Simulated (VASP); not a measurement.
Input of a VASP 6.6.1 run:

File INCAR:

```
SYSTEM = SmF
PREC = Accurate
ENCUT = 600
EDIFF = 1E-6
ISMEAR = 0
SIGMA = 0.1
LREAL = .FALSE.
LASPH = .TRUE.
NELM = 200
ALGO = Normal
ISIF = 2
LWAVE = .FALSE.
LCHARG = .TRUE.
GGA = PE
LELF = .TRUE.
LVHAR = .TRUE.
NBANDS = 16
GGA_COMPAT = .FALSE.
LMAXMIX = 6
```

Contents of KPOINTS:

```
Automatic mesh
0
G
  6 6 4
  0 0 0
```

The input POSCAR:

```
SmF
1.0
    3.1071711100      0.0000000000      0.0000000000
   -1.5535855500      2.6908891100      0.0000000000
    0.0000000000      0.0000000000      4.7078350300
Sm F
1 1
Direct
    0.0000000000      0.0000000000      0.8658300000
    0.0000000000      0.0000000000      0.3568737100
```

Potentials or basis: VASP PAW PBE potentials, release 64 (Sm_3, F), 4f in core.

Run with:

```console
$ cat potpaw_PBE.64/Sm_3/POTCAR potpaw_PBE.64/F/POTCAR > POTCAR
$ mpirun -np 1 vasp_std > vasp.out
```

Problem. What does it give for the largest force?

Solution. 0.150 eV/Å.

Problem. What does it give for the pressure?

Solution. 8.3 GPa.

Stress tensor (GPa, compression positive):
```
 20.72   0.00   0.00
  0.00  20.72   0.00
  0.00   0.00 -16.39
```

Caveat: the k points lie up to 0.39 Å⁻¹ apart, too coarse for converged energies and pressures of a metal; spin-orbit coupling is left out, which moves the levels of the heavy elements; the 4f electrons are frozen in the core, so they carry no moment and show no levels; the run has no spin polarisation. Spin polarisation is off, so any magnetic state and its effect on volume and gap are missing.

Run time: the PBE single point behind this (2 atoms in its input) took 16 s on one MPI rank of Intel Xeon Platinum 8259CL (Skylake/Cascade Lake). The host was shared with other jobs.
